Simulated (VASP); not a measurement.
# SnSe2 (P-3m1) in VASP: notebook, part 2 of 2

VASP 6.6.1. Earlier steps stand in the parts before.

### 3 Single point, PBEsol+D3(BJ)

INCAR reads:

```
SYSTEM = SnSe2
ALGO     = Normal         ! electronic algorithm
EDIFF    = 1E-6           ! SCF threshold, eV
ENCUT    = 520            ! plane-wave cutoff, eV
GGA      = PS             ! functional
ISIF     = 2              ! what is computed and relaxed
ISMEAR   = 0              ! smearing method
IVDW     = 12             ! dispersion correction
LASPH    = .True.         ! aspherical terms in the spheres
LCHARG   = .False.        ! write CHGCAR
LREAL    = .False.        ! projectors in reciprocal space
LWAVE    = .False.        ! write WAVECAR
NBANDS   = 20             ! bands
NELM     = 60             ! most SCF steps
PREC     = Accurate       ! precision mode
SIGMA    = 0.05           ! smearing width, eV
```

KPOINTS reads:

```
k-points
0
Gamma
  12 12 6
  0 0 0
```

POSCAR reads:

```
SnSe2
1.0
    4.1052739893      0.0000000000      0.0000000000
   -2.0526369947      3.5552715643      0.0000000000
    0.0000000000      0.0000000000      5.2887062771
Sn Se
1 2
Direct
    0.0000000000      0.0000000000      0.0000000000
    0.3333333333      0.6666666667      0.2500000000
    0.6666666667      0.3333333333      0.7500000000
```

Potentials or basis: VASP PAW PBE potentials, release 64 (Sn_d, Se).

Launch:

```
cat potpaw_PBE.64/Sn_d/POTCAR potpaw_PBE.64/Se/POTCAR > POTCAR
mpirun -np 1 vasp_std > vasp.out
```

Wall time 80 s (1 thread of Intel Xeon 6975P-C, shared host); peak memory 0.31 GiB.

It converged, with:

```yaml
Free_energy: -13.5687 eV
Pressure: -0.9 GPa
Largest_force: 1.173 eV/Å
Band_gap_on_the_k_mesh: zero (band 13 reaches 4.91 eV, above the bottom of band 14 at 4.87 eV)
Dispersion_energy_per_atom: -0.329 eV
```

Forces on the atoms (eV/Å):
```
Sn   0.000  0.000  0.000
Se   0.000  0.000  1.173
Se   0.000  0.000 -1.173
```

Stress tensor (GPa, compression positive):
```
-3.00  0.00  0.00
 0.00 -3.00  0.00
 0.00  0.00  3.41
```

Levels at points of the mesh, in eV from the Fermi level:
```tsv
k point	band 11	band 12	band 13	band 14	band 15	band 16
(0.00, 0.00, 0.00)	-2.02	-2.02	-1.04	0.27	1.11	3.45
(0.50, 0.00, 0.00)	-3.27	-1.70	-0.97	0.16	2.77	4.59
(0.00, 0.00, 0.50)	-2.28	-1.67	-1.67	0.65	1.33	2.70
(0.50, 0.00, 0.50)	-2.00	-1.94	-1.85	1.00	3.35	5.38
```

Caveat: the PAW data sets were made with another functional, which shifts forces and pressure a little; spin-orbit coupling is left out, which moves the levels of the heavy elements; pairwise dispersion overbinds metals, which lowers pressure and volume.

### 4 Single point, PBEsol+D3(BJ)

INCAR reads:

```
ALGO = Normal
EDIFF = 1E-6
ENCUT = 520
GGA = PS
ISIF = 2
ISMEAR = 0
IVDW = 12
LASPH = True
LCHARG = False
LREAL = False
LWAVE = False
NBANDS = 20
NELM = 60
PREC = Accurate
SIGMA = 0.05
```

KPOINTS reads:

```
k-points
0
Gamma
  12 12 6
```

POSCAR reads:

```
SnSe2
1.0
    3.4918669901      0.0000000000      0.0000000000
   -1.7459334950      3.0240455200      0.0000000000
    0.0000000000      0.0000000000      7.3100165154
Sn Se
1 2
Direct
    0.0000000000      0.0000000000      0.0000000000
    0.3333333333      0.6666666667      0.2500000000
    0.6666666667      0.3333333333      0.7500000000
```

Launch:

```
cat potpaw_PBE.64/Sn_d/POTCAR potpaw_PBE.64/Se/POTCAR > POTCAR
mpirun -np 1 vasp_std > vasp.out
```

Run time: 99 s. Hardware: 1 thread of Intel Xeon 6975P-C, shared host; peak memory 0.31 GiB.

The run converged. Its results:

- Free energy: -13.2527 eV
- Pressure: 1.3 GPa
- Largest force: 1.022 eV/Å
- Band gap on the k mesh: zero (band 13 reaches 5.00 eV, above the bottom of band 14 at 4.25 eV)
- Dispersion energy per atom: -0.327 eV

Forces on the atoms (eV/Å):
```
Sn   0.000  0.000  0.000
Se   0.000  0.000 -1.022
Se   0.000  0.000  1.022
```

Stress tensor (GPa, compression positive):
```
  7.51   0.00   0.00
  0.00   7.51   0.00
  0.00   0.00 -11.04
```

Levels at points of the mesh, in eV from the Fermi level:
| k point | band 10 | band 11 | band 12 | band 13 | band 14 | band 15 | band 16 | band 17 |
| --- | --- | --- | --- | --- | --- | --- | --- | --- |
| (0.00, 0.00, 0.00) | -0.09 | -0.09 | 0.18 | 0.18 | 0.44 | 3.97 | 5.17 | 5.17 |
| (0.50, 0.00, 0.00) | -4.12 | -2.54 | -2.12 | -0.66 | 0.16 | 2.82 | 3.86 | 4.37 |
| (0.00, 0.00, 0.50) | -0.12 | -0.12 | 0.23 | 0.23 | 2.18 | 3.71 | 5.11 | 5.11 |
| (0.50, 0.00, 0.50) | -3.71 | -2.16 | -2.05 | -0.79 | -0.53 | 2.14 | 3.95 | 4.49 |

Caveat: the PAW data sets were made with another functional, which shifts forces and pressure a little; spin-orbit coupling is left out, which moves the levels of the heavy elements.

### 5 Single point, PBEsol+D3(BJ)

INCAR reads:

```
SYSTEM = SnSe2
ALGO = Normal
EDIFF = 1E-6
ENCUT = 520
GGA = PS
ISIF = 2
ISMEAR = 0
IVDW = 12
LASPH = .True.
LCHARG = .True.
LELF = .True.
LREAL = .False.
LVHAR = .True.
LWAVE = .False.
NBANDS = 20
NELM = 100
PREC = Accurate
SIGMA = 0.05
```

KPOINTS reads:

```
k-points
0
Gamma
  12 12 6
  0 0 0
```

POSCAR reads:

```
SnSe2
1.0
    4.0231463824      0.0000000000      0.0000000000
   -2.0115731912      3.4841469703      0.0000000000
    0.0000000000      0.0000000000      5.5068351236
Sn Se
1 2
Direct
    0.0000000000      0.0000000000      0.0000000000
    0.3333333333      0.6666666667      0.2500000000
    0.6666666667      0.3333333333      0.7500000000
```

Launch:

```
cat potpaw_PBE.64/Sn_d/POTCAR potpaw_PBE.64/Se/POTCAR > POTCAR
mpirun -np 1 vasp_std > vasp.out
```

Run time: 1.7 min. Hardware: 1 thread of Intel Xeon 6975P-C, shared host; peak memory 0.3 GiB.

Results (log left out):

| Quantity | Value |
| --- | --- |
| Free energy | -13.6926 eV |
| Pressure | -0.4 GPa |
| Largest force | 1.122 eV/Å |
| Dispersion energy per atom | -0.329 eV |

Forces in eV/Å, atoms in the order of the input:
```
Sn   0.000  0.000  0.000
Se   0.000  0.000  1.122
Se   0.000  0.000 -1.122
```

Stress tensor (GPa, compression positive):
```
-2.52  0.00  0.00
 0.00 -2.52  0.00
 0.00  0.00  3.85
```

Levels at points of the mesh, in eV from the Fermi level:
| k point | band 10 | band 11 | band 12 | band 13 | band 14 | band 15 | band 16 | band 17 |
| --- | --- | --- | --- | --- | --- | --- | --- | --- |
| (0.00, 0.00, 0.00) | -2.02 | -1.81 | -1.81 | -0.68 | 0.08 | 1.30 | 3.48 | 3.48 |
| (0.50, 0.00, 0.00) | -4.04 | -3.41 | -1.78 | -1.03 | 0.20 | 2.79 | 4.59 | 4.77 |
| (0.00, 0.00, 0.50) | -2.15 | -2.15 | -1.52 | -1.52 | 0.88 | 1.43 | 2.89 | 2.89 |
| (0.50, 0.00, 0.50) | -3.73 | -2.19 | -1.81 | -1.76 | 0.72 | 3.39 | 4.94 | 5.91 |

Caveat: the PAW data sets were made with another functional, which shifts forces and pressure a little; spin-orbit coupling is left out, which moves the levels of the heavy elements; pairwise dispersion overbinds metals, which lowers pressure and volume.

### 6 Single point, PBEsol+D3(BJ)

INCAR reads:

```
ALGO     = Normal         # electronic algorithm
EDIFF    = 1E-6           # SCF threshold, eV
ENCUT    = 520            # plane-wave cutoff, eV
GGA      = PS             # functional
ISIF     = 2              # what is computed and relaxed
ISMEAR   = 0              # smearing method
IVDW     = 12             # dispersion correction
LASPH    = True           # aspherical terms in the spheres
LCHARG   = True           # write CHGCAR
LELF     = True           # ELF
LREAL    = False          # projectors in reciprocal space
LVHAR    = True         
LWAVE    = False          # write WAVECAR
NBANDS   = 20             # bands
NELM     = 80             # most SCF steps
PREC     = Accurate       # precision mode
SIGMA    = 0.05           # smearing width, eV
```

KPOINTS reads:

```
k-points
0
Gamma
  12 12 6
```

POSCAR reads:

```
SnSe2
1.0
    3.9184069144      0.0000000000      0.0000000000
   -1.9592034572      3.3934399303      0.0000000000
    0.0000000000      0.0000000000      5.8051664257
Sn Se
1 2
Direct
    0.0000000000      0.0000000000      0.0000000000
    0.3333333333      0.6666666667      0.2500000000
    0.6666666667      0.3333333333      0.7500000000
```

Potentials or basis: VASP PAW PBE potentials, release 64 (Sn_d, Se).

Launch:

```
cat potpaw_PBE.64/Sn_d/POTCAR potpaw_PBE.64/Se/POTCAR > POTCAR
mpirun -np 1 vasp_std > vasp.out
```

Wall time 1.9 min (1 thread of Intel Xeon 6975P-C, shared host); peak memory 0.31 GiB.

The run converged. Its results:

* Free energy: -13.8415 eV
* Pressure: 0.0 GPa
* Largest force: 0.933 eV/Å
* Band gap on the k mesh: 0.06 eV, direct
* Dispersion energy per atom: -0.328 eV

Forces on the atoms (eV/Å):
```
Sn   0.000  0.000  0.000
Se   0.000  0.000  0.933
Se   0.000  0.000 -0.933
```

Stress tensor (GPa, compression positive):
```
-1.66  0.00  0.00
 0.00 -1.66  0.00
 0.00  0.00  3.38
```

Levels at points of the mesh, in eV from the valence-band top:
| k point | band 11 | band 12 | band 13 | band 14 | band 15 | band 16 |
| --- | --- | --- | --- | --- | --- | --- |
| (0.00, 0.00, 0.00) | -1.23 | -1.23 | 0.00 | 0.06 | 1.91 | 3.87 |
| (0.50, 0.00, 0.00) | -3.29 | -1.61 | -0.80 | 0.54 | 3.12 | 4.89 |
| (0.00, 0.00, 0.50) | -1.61 | -1.01 | -1.01 | 1.51 | 1.94 | 3.46 |
| (0.50, 0.00, 0.50) | -2.19 | -1.41 | -1.36 | 0.63 | 3.69 | 4.68 |

Caveat: the PAW data sets were made with another functional, which shifts forces and pressure a little; spin-orbit coupling is left out, which moves the levels of the heavy elements. A k mesh can miss the band edges.

### 7 Summary

| cell | gap on the mesh (eV) | pressure (GPa) | largest force (eV/Å) |
| --- | --- | --- | --- |
| a = 3.586, b = 3.586, c = 6.930 Å, angles 90.0, 90.0, 120.0°, 3 atoms | none | 0.8 | 0.63 |
| a = 4.105, b = 4.105, c = 5.289 Å, angles 90.0, 90.0, 120.0°, 3 atoms | none | -0.9 | 1.17 |
| a = 3.492, b = 3.492, c = 7.310 Å, angles 90.0, 90.0, 120.0°, 3 atoms | none | 1.3 | 1.02 |
| a = 4.023, b = 4.023, c = 5.507 Å, angles 90.0, 90.0, 120.0°, 3 atoms | - | -0.4 | 1.12 |
| a = 3.918, b = 3.918, c = 5.805 Å, angles 90.0, 90.0, 120.0°, 3 atoms | 0.06 | 0.0 | 0.93 |

Alike in all rows: task single point; level PBEsol+D3(BJ); potentials or basis VASP PAW PBE potentials, release 64 (Sn_d, Se); no spin polarisation; k mesh 12 × 12 × 6; cutoff (eV) 520; smearing gaussian 0.05 eV.

Caveats: the PAW data sets were made with another functional, which shifts forces and pressure a little; spin-orbit coupling is left out, which moves the levels of the heavy elements; pairwise dispersion overbinds metals, which lowers pressure and volume (some runs).

Absolute energies hang on the potentials; compare differences alone.
